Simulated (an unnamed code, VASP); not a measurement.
# Zn in VASP and in the unnamed code

INCAR

```
SYSTEM = Zn
ALGO     = All            ! electronic algorithm
EDIFF    = 1E-7           ! SCF threshold, eV
EDIFFG   = -0.001         ! ionic threshold
ENCUT    = 550            ! plane-wave cutoff, eV
GGA      = CA             ! functional
GGA_COMPAT= .FALSE.      
IBRION   = 2              ! ionic algorithm
ISEARCH  = 1            
ISIF     = 3              ! what is computed and relaxed
ISMEAR   = -1             ! smearing method
KPAR     = 4            
LASPH    = .TRUE.         ! aspherical terms in the spheres
LCHARG   = .FALSE.        ! write CHGCAR
LREAL    = .FALSE.        ! projectors in reciprocal space
LWAVE    = .FALSE.        ! write WAVECAR
NELM     = 300            ! most SCF steps
NELMIN   = 4            
NSW      = 80             ! ionic steps
PREC     = Accurate       ! precision mode
SIGMA    = 0.15           ! smearing width, eV
```

The input KPOINTS:

```
k-points
0
G
  18 18 10
  0 0 0
```

Contents of POSCAR:

```
Zn
1.0
    2.5509309827      0.0000000000      0.0000000000
   -1.2754654914      2.2091710343      0.0000000000
    0.0000000000      0.0000000000      4.8503847384
Zn
2
Direct
    0.3333333333      0.6666666667      0.2500000000
    0.6666666667      0.3333333333      0.7500000000
```

Input for the unnamed code:

```yaml
crystal:
  lattice:
    - [2.5509309827, 0.0, 0.0]
    - [-1.2754654914, 2.2091710343, 0.0]
    - [0.0, 0.0, 4.8503847384]
  atoms:
    - { symbol: Zn, position: [0.3333333333, 0.6666666667, 0.25] }
    - { symbol: Zn, position: [0.6666666667, 0.3333333333, 0.75] }
basis:
  ecutwfc: 420
kpoints:
  mp_grid: { grid: [18, 18, 10] }
hamiltonian:
  xc: lda
  pseudopotentials: { kind: paw, paw: { folder: soft_1 } }
scf:
  occupations: { method: fermi_dirac, width: 0.15 }
output:
  forces: true
  stress: true
  eigenvalues: true
relax:
  adjacent_minimum: "off"
  f_tol: 0.001
  max_steps: 60
  cell: { stress_tol: 0.01 }
```

Alike in both runs: task relaxation of cell and atoms; functional LDA; k mesh 18 × 18 × 10; occupations fermi-dirac, width 0.15 eV; no spin polarisation.

|  | VASP | unnamed code |
| --- | --- | --- |
| version | VASP 6.6.1 | unnamed code |
| potentials or method | VASP PAW LDA potentials, release 64 (Zn) | scalar-relativistic, plane waves, PAW |
| plane-wave cutoff (eV) | 550 | 420 |
| valence electrons in the cell | 24 | 24 |

```tsv
	VASP	unnamed code	unnamed code less VASP
gap on the k mesh at the Fermi level, each at its own relaxed structure (eV)	none	none	-
relaxed volume (Å³/atom)	13.76	13.68	-0.088
relaxed length of the cell vector where the two differ most in proportion (Å)	2.559	2.553	-0.0069
```

The unnamed code warns that its potentials were made for another functional, while VASP's fit it. LDA's correlation is that of Perdew and Zunger in VASP and of Perdew and Wang (1992) in the unnamed code. A gap of «none» marks a metal or a gap that the smearing closes.

How long it took:

|  | VASP | unnamed code |
| --- | --- | --- |
| wall time | not given | 6 s |
| run on | 4 cores (one MPI rank each) | 4 threads |
| processor | AMD EPYC 9R45 (Zen 5) | Arm Neoverse V2 |
| launch command | `mpirun -np 4 vasp_std > vasp.out` | `dft run input.yaml --threads 4 --pin off --max-ram 10240MiB --backend cpu --events-out ev --progress --plain --runs-dir out` |

Each run was timed once on a host shared with other jobs, which can slow it. The unnamed code's time covers its whole relaxation, of 5 steps. The unnamed code was a development build. These times show the scale of the cost.
